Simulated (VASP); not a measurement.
# Mg8H in VASP: further runs

The runs below take Mg8H through relaxation of the atoms, with PBE.

All numbers are computed with VASP 6.6.1; they aren't measurements. Logs are shortened: lines on timing, memory, paths and dates and some standing lists are left out, and cuts for length are marked.

## (1) The cell of the first run

The cell holds a slab with vacuum, 9 atoms: a = 6.420 Å, b = 5.138 Å, c = 19.164 Å, α = 90.00°, β = 90.00°, γ = 90.00°.

## (2) Relaxation of the atoms, PBE

The input, INCAR:

```
SYSTEM = Mg8H
  ALGO = Normal
  DIPOL = 0.5 0.5 0.321
  EDIFF = 1E-6
  EDIFFG = -0.025
  ENCUT = 520
  GGA = PE
  IBRION = 2
  IDIPOL = 3
  ISIF = 2
  ISMEAR = 0
  LASPH = .True.
  LCHARG = .False.
  LDIPOL = .True.
  LREAL = .False.
  LWAVE = .False.
  NELM = 80
  NSW = 36
  PREC = Accurate
  SIGMA = 0.1
```

The input, KPOINTS:

```
k-points
0
Gamma
  4 5 1
  0 0 0
```

The input, POSCAR:

```
Mg8H
1.0
    6.4201385733      0.0000000000      0.0000000000
    0.0000000000      5.1379129567      0.0000000000
    0.0000000000      0.0000000000     19.1644777330
Mg H
8 1
Selective dynamics
Direct
    0.0000000000      0.7500000000      0.2087194890  F F F
    0.5000000000      0.7500000000      0.2087194890  F F F
    0.2500000000      0.2500000000      0.2570728643  F F F
    0.7500000000      0.2500000000      0.2570728643  F F F
    0.2500000000      0.7500000000      0.3587181927  F F F
    0.7500000000      0.7500000000      0.3587181927  F F F
    0.0000000000      0.2500000000      0.3999314690  F F F
    0.5000000000      0.2500000000      0.3999314690  F F F
    0.1250000000      0.5000000000      0.4440814425  F F T
```

Potentials or basis: VASP PAW PBE potentials, release 64 (Mg, H).

Run with:

```sh
$ cat potpaw_PBE.64/Mg/POTCAR potpaw_PBE.64/H/POTCAR > POTCAR
$ mpirun -np 1 vasp_std > vasp.out
```

OUTCAR:

```text
SYSTEM = Mg8H
   EDIFF = 1E-6
   EDIFFG = -0.025
   ENCUT = 520
   GGA = PE
   IBRION = 2
   ISIF = 2
   ISMEAR = 0
   LASPH = .True.
   LREAL = .False.
   NELM = 80
   NSW = 36
   PREC = Accurate

 ion  position               nearest neighbor table
   1  0.000  0.750  0.209-   3 3.17   4 3.17   3 3.17   4 3.17   2 3.21   2 3.21   6 3.29   5 3.29

   2  0.500  0.750  0.209-   3 3.17   4 3.17   3 3.17   4 3.17   1 3.21   1 3.21   6 3.29   5 3.29

   3  0.250  0.250  0.257-   1 3.17   2 3.17   1 3.17   2 3.17   7 3.17   8 3.17   4 3.21   4 3.21
                             5 3.22   5 3.22
   4  0.750  0.250  0.257-   1 3.17   2 3.17   1 3.17   2 3.17   7 3.17   8 3.17   3 3.21   3 3.21
                             6 3.22   6 3.22
   5  0.250  0.750  0.359-   9 2.23   8 3.13   7 3.13   7 3.13   8 3.13   6 3.21   6 3.21   3 3.22
                             3 3.22   2 3.29   1 3.29
   6  0.750  0.750  0.359-   7 3.13   8 3.13   7 3.13   8 3.13   5 3.21   5 3.21   4 3.22   4 3.22
                             1 3.29   2 3.29
   7  0.000  0.250  0.400-   9 1.73   6 3.13   5 3.13   5 3.13   6 3.13   4 3.17   3 3.17   8 3.21
                             8 3.21
   8  0.500  0.250  0.400-   5 3.13   6 3.13   5 3.13   6 3.13   3 3.17   4 3.17   7 3.21   7 3.21

   9  0.125  0.500  0.444-   7 1.73   5 2.23

  LATTYP: Found a simple orthorhombic cell.
 ALAT       =     5.1379129567
 B/A-ratio  =     1.2495615686
 C/A-ratio  =     3.7300121459

  Lattice vectors:

 A1 = (   0.0000000000,  -5.1379129567,   0.0000000000)
 A2 = (   6.4201385733,   0.0000000000,   0.0000000000)
 A3 = (   0.0000000000,   0.0000000000,  19.1644777330)

Analysis of symmetry for initial positions (statically):
=====================================================================
 Subroutine PRICEL returns:
 Original cell was already a primitive cell.

 Routine SETGRP: Setting up the symmetry group for a
 simple orthorhombic supercell.

 Subroutine GETGRP returns: Found  1 space group operations
 (whereof  1 operations were pure point group operations)
 out of a pool of  8 trial point group operations.

The static configuration has the point symmetry C_1 .

Analysis of symmetry for dynamics (positions and initial velocities):
=====================================================================
 Subroutine PRICEL returns:
 Original cell was already a primitive cell.

 Routine SETGRP: Setting up the symmetry group for a
 simple orthorhombic supercell.

 Subroutine GETGRP returns: Found  1 space group operations
 (whereof  1 operations were pure point group operations)
 out of a pool of  8 trial point group operations.

The dynamic configuration has the point symmetry C_1 .

Analysis of constrained symmetry for selective dynamics:
=====================================================================
 Subroutine PRICEL returns:
 Original cell was already a primitive cell.

 Routine SETGRP: Setting up the symmetry group for a
 simple orthorhombic supercell.

 Subroutine GETGRP returns: Found  1 space group operations
 (whereof  1 operations were pure point group operations)
 out of a pool of  8 trial point group operations.

The constrained configuration has the point symmetry C_1 .

 Subroutine INISYM returns: Found  1 space group operations
 (whereof  1 operations are pure point group operations),
 and found     1 'primitive' translations

----------------------------------------------------------------------------------------

                                     Primitive cell

  volume of cell :     632.1616

  direct lattice vectors                    reciprocal lattice vectors
     6.420138573  0.000000000  0.000000000     0.155759878  0.000000000  0.000000000
     0.000000000  5.137912957  0.000000000     0.000000000  0.194631557  0.000000000
     0.000000000  0.000000000 19.164477733     0.000000000  0.000000000  0.052179872

  length of vectors
[... 47 lines left out ...]
 ===========================================

 Found     11 irreducible k-points:

 Following reciprocal coordinates:
            Coordinates               Weight
  0.000000  0.000000  0.000000      1.000000
  0.250000  0.000000  0.000000      2.000000
  0.500000  0.000000  0.000000      1.000000
  0.000000  0.200000  0.000000      2.000000
  0.250000  0.200000  0.000000      2.000000
 -0.250000  0.200000  0.000000      2.000000
  0.500000  0.200000  0.000000      2.000000
  0.000000  0.400000  0.000000      2.000000
  0.250000  0.400000  0.000000      2.000000
 -0.250000  0.400000  0.000000      2.000000
  0.500000  0.400000  0.000000      2.000000
   k-points           NKPTS =     11   k-points in BZ     NKDIM =     11   number of bands    NBANDS=     13
   number of dos      NEDOS =    301   number of ions     NIONS =      9
   total plane-waves  NPLWV = 276480
   dimension x,y,z NGX =    48 NGY =   40 NGZ =  144
   dimension x,y,z NGXF=    96 NGYF=   80 NGZF=  288
   ions per type =               8   1
   NGX,Y,Z   is equivalent  to a cutoff of  12.43, 12.94, 12.49 a.u.
   NGXF,Y,Z  is equivalent  to a cutoff of  24.86, 25.89, 24.98 a.u.
 SYSTEM =  Mg8H
   PREC   = accura    normal or accurate (medium, high low for compatibility)
   ISTART =      0    job   : 0-new  1-cont  2-samecut
   ICHARG =      2    charge: 1-file 2-atom 10-const
   ISPIN  =      1    spin polarized calculation?
   LNONCOLLINEAR =      F non collinear calculations
   LSORBIT =      F    spin-orbit coupling
   LASPH  =      T    aspherical Exc in radial PAW
   ENCUT  =  520.0 eV  38.22 Ry    6.18 a.u.  11.94  9.55 35.63*2*pi/ulx,y,z
   NELM   =     80;   NELMIN=  2; NELMDL= -5     # of ELM steps
   EDIFF  = 0.1E-05   stopping-criterion for ELM
   LREAL  =      F    real-space projection
   EDIFFG = -.3E-01   stopping-criterion for IOM
   NSW    =     36    number of steps for IOM
   IBRION =      2    ionic relax: 0-MD 1-quasi-New 2-CG
   NFREE  =      1    steps in history (QN), initial steepest desc. (CG)
   ISIF   =      2    stress and relaxation
   ISYM   =      2    0-nonsym 1-usesym 2-fastsym
   POTIM  = 0.5000    time-step for ionic-motion
   TEBEG  =    0.0;   TEEND  =   0.0 temperature during run
   PSTRESS=    0.0 pullay stress
   NELECT =      17.0000    total number of electrons
   NUPDOWN=      -1.0000    fix difference up-down
   EMIN   =  10.00;   EMAX   =-10.00  energy-range for DOS
   EFERMI =   0.00;   METHOD = LEGACY
   ISMEAR =     0;   SIGMA  =   0.10  broadening in eV -4-tet -1-fermi 0-gaus
   EFERMI_NEDOS =   21; number of points for ismear=-14 and -15
   IALGO  =     38    algorithm
   IMIX   =      4    mixing-type and parameters
     AMIX     =   0.40;   BMIX     =  1.00
     AMIX_MAG =   1.60;   BMIX_MAG =  1.00
  volume/ion in A,a.u.               =      70.24       474.00
  Fermi-wavevector in a.u.,A,eV,Ry     =   0.490473  0.926860  3.273069  0.240564
  Thomas-Fermi vector in A             =   1.493349
   LORBIT       =      0    0 simple, 1 ext, 2 COOP (PROOUT), +10 PAW based schemes
   GGA     = PE    functional components
   LHFCALC =     F    Hartree Fock is set to
   AEXX    =    0.0000 exact exchange contribution
   IVDW    =     0    specifies the selected vdW correction
   LEPSILON=     F    determine dielectric tensor
   LRPA    =     F    only Hartree local field effects (RPA)
 conjugate gradient relaxation of ions
 non-spin polarized calculation
 Gauss-broadening in eV      SIGMA  =   0.10
  energy-cutoff  :      520.00
  volume of cell :      632.16
 maximum number of plane-waves:     17060
   NGX = 23   NGY = 19   NGZ = 71

 dipolmoment           0.000000      0.000000     -0.011187 electrons x Angstroem

--------------------------------------- Ionic step        1  -------------------------------------------

 number of electron      17.0000000 magnetization

 Free energy of the ion-electron system (eV)
  ---------------------------------------------------
  ext. energy  EPLUGINS =         0.00000000
  ---------------------------------------------------
  free energy    TOTEN  =       -12.53715747 eV

  energy without entropy =      -12.51028204  energy(sigma->0) =      -12.52371975

------------------------ aborting loop because EDIFF is reached ----------------------------------------

  FORCE on cell =-STRESS in cart. coord.  units (eV):
  Direction    XX          YY          ZZ          XY          YZ          ZX
  --------------------------------------------------------------------------------------
  -------------------------------------------------------------------------------------
  Total       -1.7770850     -1.9885238     -0.8076678     -0.2353448      0.9528764      0.4024538
  in kB       -4.5039198     -5.0397992     -2.0469877     -0.5964680      2.4150104      1.0199959
  external PRESSURE =      -3.8635689 kB  Pullay stress =       0.0000000 kB
[... 116 lines left out ...]
--------------------------------------- Ionic step        4  -------------------------------------------

 number of electron      17.0000000 magnetization

 dipolmoment           0.000000      0.000000      0.038340 electrons x Angstroem

 Free energy of the ion-electron system (eV)
  ---------------------------------------------------
  ext. energy  EPLUGINS =         0.00000000
  ---------------------------------------------------
  free energy    TOTEN  =       -12.53951190 eV

  energy without entropy =      -12.51324643  energy(sigma->0) =      -12.52637917

 E-fermi :  -1.8434     XC(G=0):  -3.4255

 val. band max:       -1.8736476947   @ k =   0.2500   0.4000   0.0000
 cond. band min:      -1.8146132162   @ k =   0.5000   0.0000   0.0000
 fundamental gap:      0.0590344785
 Fermi energy:        -1.8434435909

 k-point     1 :       0.0000    0.0000    0.0000
  band No.  band energies     occupation
      1      -8.0188      2.00000
      2      -6.3874      2.00000
      3      -4.7818      2.00000
      4      -4.2759      2.00000
      5      -3.8528      2.00000
      6      -2.7045      2.00000
      7      -2.5001      2.00000
      8      -2.1970      2.00000
      9      -1.9323      1.79105
     10      -1.3042      0.00000
     11      -0.4520      0.00000
     12      -0.0235      0.00000
     13       0.2728      0.00000
[... 148 lines left out ...]
      2      -6.0741      2.00000
      3      -5.4951      2.00000
      4      -4.9921      2.00000
      5      -4.6092      2.00000
      6      -3.9117      2.00000
      7      -3.3211      2.00000
      8      -2.8694      2.00000
      9      -1.9431      1.84123
     10      -1.1261      0.00000
     11      -0.5329      0.00000
     12      -0.1651      0.00000
     13       0.7136      0.00000

------------------------ aborting loop because EDIFF is reached ----------------------------------------

 vacuum level on the upper side and lower side of the slab       (xc-potential included)        -0.104        -0.318

  FORCE on cell =-STRESS in cart. coord.  units (eV):
  Direction    XX          YY          ZZ          XY          YZ          ZX
  --------------------------------------------------------------------------------------
  -------------------------------------------------------------------------------------
  Total       -1.8136918     -2.1638013     -0.9397297     -0.3104121      0.8815296      0.3607448
  in kB       -4.5966975     -5.4840300     -2.3816908     -0.7867216      2.2341861      0.9142869
  external PRESSURE =      -4.1541394 kB  Pullay stress =       0.0000000 kB
[... 24 lines left out ...]
  FREE ENERGIE OF THE ION-ELECTRON SYSTEM (eV)
  ---------------------------------------------------
  free  energy   TOTEN  =       -12.5395119024 eV

  energy  without entropy=      -12.5132464345  energy(sigma->0) =      -12.52637917

 reached required accuracy - stopping structural energy minimisation

 vacuum level on the upper side and lower side of the slab         1.834         1.602
```

Wall time 5.7 min (1 thread of Intel Xeon 8481C, shared host); peak memory 0.68 GiB.

Results:

```
Free energy               : -12.5395 eV
Energy gained by relaxing : 0.3 meV/atom
Ionic steps               : 4
Band gap on the k mesh    : zero (an odd number of electrons rules out a gap without spin polarisation)
```

The path:
```
step  energy change (eV)  largest force on free atoms (eV/Å)  pressure (GPa)
   1              0.0000                              0.1010           -0.39
   2             -0.0005                              0.0910           -0.39
   3             -0.0016                              0.0601           -0.40
   4             -0.0024                              0.0036           -0.42
```

Final structure:
```
Mg H
1.0
     6.42014    0.00000    0.00000
     0.00000    5.13791    0.00000
     0.00000    0.00000   19.16448
Mg H
8 1
Direct
  0.00000 0.75000 0.20872
  0.50000 0.75000 0.20872
  0.25000 0.25000 0.25707
  0.75000 0.25000 0.25707
  0.25000 0.75000 0.35872
  0.75000 0.75000 0.35872
  0.00000 0.25000 0.39993
  0.50000 0.25000 0.39993
  0.12500 0.50000 0.44662
```

## (3) Relaxation of the atoms, PBE

The input, INCAR:

```
PREC = Accurate
ENCUT = 520
EDIFF = 1E-7
ISMEAR = 0
SIGMA = 0.1
LREAL = False
LASPH = True
NELM = 80
ALGO = Normal
ISIF = 2
LWAVE = False
LCHARG = False
LDIPOL = True
IDIPOL = 3
DIPOL = 0.5 0.5 0.325
GGA = PE
IBRION = 2
NSW = 36
EDIFFG = -0.025
```

The input, KPOINTS:

```
Automatic mesh
0
Gamma
  4 5 1
```

POSCAR: that of step 2 with these lines changed.

```diff
@@ -17,2 +17,2 @@
     0.5000000000      0.2500000000      0.3999314690  F F F
-    0.1250000000      0.5000000000      0.4440814425  F F T
+    0.1250000000      0.3750000000      0.4731984712  F F T
```

Potentials or basis: VASP PAW PBE potentials, release 64 (Mg, H).

Run with:

```sh
$ cat potpaw_PBE.64/Mg/POTCAR potpaw_PBE.64/H/POTCAR > POTCAR
$ mpirun -np 1 vasp_std > vasp.out
```

Wall time 6.3 min (1 thread of Intel Xeon 8481C, shared host); peak memory 0.69 GiB.

Results (log left out):

```
Free energy               : -12.2768 eV
Energy gained by relaxing : 0.1 meV/atom
Ionic steps               : 3
Band gap on the k mesh    : zero (an odd number of electrons rules out a gap without spin polarisation)
```

Step by step:
| step | energy change (eV) | largest force on free atoms (eV/Å) | pressure (GPa) |
| --- | --- | --- | --- |
| 1 | 0.0000 | 0.1042 | -0.36 |
| 2 | -0.0005 | 0.0790 | -0.36 |
| 3 | -0.0011 | 0.0050 | -0.38 |

Final structure:
```
Mg H
1.0
     6.42014    0.00000    0.00000
     0.00000    5.13791    0.00000
     0.00000    0.00000   19.16448
Mg H
8 1
Direct
  0.00000 0.75000 0.20872
  0.50000 0.75000 0.20872
  0.25000 0.25000 0.25707
  0.75000 0.25000 0.25707
  0.25000 0.75000 0.35872
  0.75000 0.75000 0.35872
  0.00000 0.25000 0.39993
  0.50000 0.25000 0.39993
  0.12500 0.37500 0.47425
```

Levels at points of the mesh, in eV from the Fermi level:
```
           k point  band 7  band 8  band 9  band 10  band 11  band 12
(0.00, 0.00, 0.00)   -0.65   -0.32   -0.08     0.41     1.25     1.88
(0.50, 0.00, 0.00)    0.06    0.09    0.70     0.75     1.07     1.69
```

## (4) Relaxation of the atoms, PBE

The input, INCAR:

```
SYSTEM = Mg8H
ALGO = Normal ; DIPOL = 0.5 0.5 0.319
EDIFF = 1E-6 ; EDIFFG = -0.025
ENCUT = 520 ; GGA = PE
IBRION = 2 ; IDIPOL = 3
ISIF = 2 ; ISMEAR = 0
LASPH = .TRUE. ; LCHARG = .FALSE.
LDIPOL = .TRUE. ; LREAL = .FALSE.
LWAVE = .FALSE. ; NELM = 60
NSW = 36 ; PREC = Accurate
SIGMA = 0.1
```

The input, KPOINTS:

```
k-points
0
G
  4 5 1
  0 0 0
```

POSCAR: that of step 3 with these lines changed.

```diff
@@ -17,2 +17,2 @@
     0.5000000000      0.2500000000      0.3999314690  F F F
-    0.1250000000      0.3750000000      0.4731984712  F F T
+    0.1875000000      0.5000000000      0.4194308471  F F T
```

Run with:

```sh
$ cat potpaw_PBE.64/Mg/POTCAR potpaw_PBE.64/H/POTCAR > POTCAR
$ mpirun -np 1 vasp_std > vasp.out
```

Run time: 9.2 min. Hardware: 1 thread of Oxide Virtual Turin-like, shared host; peak memory 0.64 GiB.

Results (log left out):

- Free energy: -12.7014 eV
- Energy gained by relaxing: 10.6 meV/atom
- Ionic steps: 5
- Band gap on the k mesh: zero (an odd number of electrons rules out a gap without spin polarisation)

The path:
| step | energy change (eV) | largest force on free atoms (eV/Å) | pressure (GPa) |
| --- | --- | --- | --- |
| 1 | 0.0000 | 0.6729 | -0.27 |
| 2 | -0.0205 | 0.5908 | -0.30 |
| 3 | -0.0665 | 0.3575 | -0.36 |
| 4 | -0.0950 | 0.0548 | -0.48 |
| 5 | -0.0957 | 0.0031 | -0.46 |

Final structure:
```xyz
9
Lattice="6.4201 0.0000 0.0000 0.0000 5.1379 0.0000 0.0000 0.0000 19.1645" Properties=species:S:1:pos:R:3 pbc="T T T"
Mg    0.0000    3.8534    4.0000
Mg    3.2101    3.8534    4.0000
Mg    1.6050    1.2845    4.9267
Mg    4.8151    1.2845    4.9267
Mg    1.6050    3.8534    6.8746
Mg    4.8151    3.8534    6.8746
Mg    0.0000    1.2845    7.6645
Mg    3.2101    1.2845    7.6645
H     1.2038    2.5690    8.3369
```

Levels at points of the mesh, in eV from the Fermi level:
```
           k point  band 5  band 6  band 7  band 8  band 9  band 10  band 11  band 12  band 13
(0.00, 0.00, 0.00)   -2.01   -0.93   -0.70   -0.29   -0.12     0.52     1.40     1.75     2.07
(0.50, 0.00, 0.00)   -1.56   -0.21   -0.03    0.03    0.71     0.72     1.08     1.64     1.69
```

## (5) Summary

```csv
cell,gap on the mesh (eV)
"atoms relaxed, atomic positions A",none
"atoms relaxed, atomic positions B",none
"atoms relaxed, atomic positions C",none
```

Alike in all rows: task relaxation of the atoms; level PBE; potentials or basis VASP PAW PBE potentials, release 64 (Mg, H); no spin polarisation; k mesh 4 × 5 × 1; cutoff (eV) 520; smearing gaussian 0.1 eV.

Total energies depend on the potentials used, so only differences within one code and one set of settings carry meaning.

The gap in the log of VASP goes by the Fermi energy; the results here count the filled bands.